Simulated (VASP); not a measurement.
**AgI (Iodargyrite): single point with LDA**

AgI (Iodargyrite):

```xyz
4
Lattice="4.5592 0.0000 0.0000 -2.2796 3.9484 0.0000 0.0000 0.0000 7.4695" Properties=species:S:1:pos:R:3 pbc="T T T"
I     0.0000    2.6323    3.7348
I     2.2796    1.3161    0.0000
Ag    0.0000    2.6323    0.9710
Ag    2.2796    1.3161    4.7058
```

This cell differs from its parent crystal: volume scaled by 0.98.

```yaml
Program: VASP 6.6.1
Task: single point
Functional: LDA
Potentials_or_basis: VASP PAW LDA potentials, release 64 (I, Ag)
Cutoff: 500 eV
k_mesh: 7 × 7 × 4
Occupations: fermi-dirac, width 0.05 eV
Spin: no spin polarisation
```

```json
{
  "Pressure": "-1.8 GPa",
  "Largest force": "0.084 eV/Å",
  "Band gap on the k mesh": "1.13 eV, direct"
}
```

Forces on the atoms (eV/Å):
```
I    0.000  0.000  0.084
I    0.000  0.000  0.084
Ag   0.000  0.000 -0.084
Ag   0.000  0.000 -0.084
```

Stress tensor (GPa, compression positive):
```
-1.95  0.00  0.00
 0.00 -1.95  0.00
 0.00  0.00 -1.47
```

Levels at points of the mesh, in eV from the valence-band top:
| k point | band 15 | band 16 | band 17 | band 18 | band 19 | band 20 | band 21 | band 22 |
| --- | --- | --- | --- | --- | --- | --- | --- | --- |
| (0.00, 0.00, 0.00) | -0.79 | -0.04 | 0.00 | 0.00 | 1.13 | 2.49 | 5.61 | 5.61 |
| (0.00, 0.00, 0.50) | -0.41 | -0.41 | -0.41 | -0.41 | 2.50 | 2.50 | 5.49 | 5.49 |

It took 31 s on 1 thread of AMD EPYC 9R45 96-Core Processor (Zen 5), with other jobs on the host, peak memory 0.21 GiB.

Caveat: spin-orbit coupling is left out, which moves the levels of the heavy elements.
